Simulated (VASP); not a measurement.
Set up this calculation in VASP 6.6.1, as the native input.

| Quantity | Value |
| --- | --- |
| Task | electric field gradients |
| Functional | PBE |
| Potentials or basis | VASP PAW PBE potentials, release 64 (Si, O) |
| Cutoff | 520 eV |
| k mesh | 5 × 5 × 4 |
| Occupations | fermi-dirac, width 0.02 eV |
| Spin | no spin polarisation |
| Dipole correction | no |
| Further INCAR settings | ALGO = Normal; EDIFF = 1e-08; NBANDS = 44 |

The structure of SiO2 lies in POSCAR:

```
SiO2
1.0
    4.6320000000      0.0000000000      0.0000000000
    0.0000000000      4.6320000000      0.0000000000
    0.0000000000      0.0000000000      6.2090000000
Si O
4 8
Direct
    0.3353000000      0.3353000000      0.0000000000
    0.1647000000      0.8353000000      0.2500000000
    0.6647000000      0.6647000000      0.5000000000
    0.8353000000      0.1647000000      0.7500000000
    0.2276000000      0.1768000000      0.2228000000
    0.3232000000      0.7276000000      0.4728000000
    0.7724000000      0.8232000000      0.7228000000
    0.6768000000      0.2724000000      0.9728000000
    0.7276000000      0.3232000000      0.5272000000
    0.8232000000      0.7724000000      0.2772000000
    0.2724000000      0.6768000000      0.0272000000
    0.1768000000      0.2276000000      0.7772000000
```

These files were run (other wordings do the same):

INCAR

```
ALGO = Normal
EDIFF = 1E-8
ENCUT = 520
GGA = PE
GGA_COMPAT = False
ISIF = 2
ISMEAR = -1
LASPH = True
LCHARG = False
LEFG = True
LREAL = False
LWAVE = False
NBANDS = 44
NELM = 120
PREC = Accurate
SIGMA = 0.02
```

KPOINTS

```
k-points
0
Gamma
  5 5 4
```

Potentials or basis: VASP PAW PBE potentials, release 64 (Si, O).

Command:

```sh
$ cat potpaw_PBE.64/Si/POTCAR potpaw_PBE.64/O/POTCAR > POTCAR
$ mpirun -np 1 vasp_std > vasp.out
```

Results of the run:

```json
{"Pressure": "7.9 GPa", "Largest force": "0.816 eV/Å", "Band gap on the k mesh": "5.70 eV", "Largest electric field gradient by atom": "Si -12.5; O +76.6 V/Å²"}
```

Caveat: the stress differs along the axes, from 3 to 10 GPa; without QUAD_EFG the Cq values of the log hold for a quadrupole moment of 1 mb, not for the nuclei.

Run time: 3.8 min on 1 thread of Intel Xeon 8481C, on a shared host, peak memory 0.27 GiB.
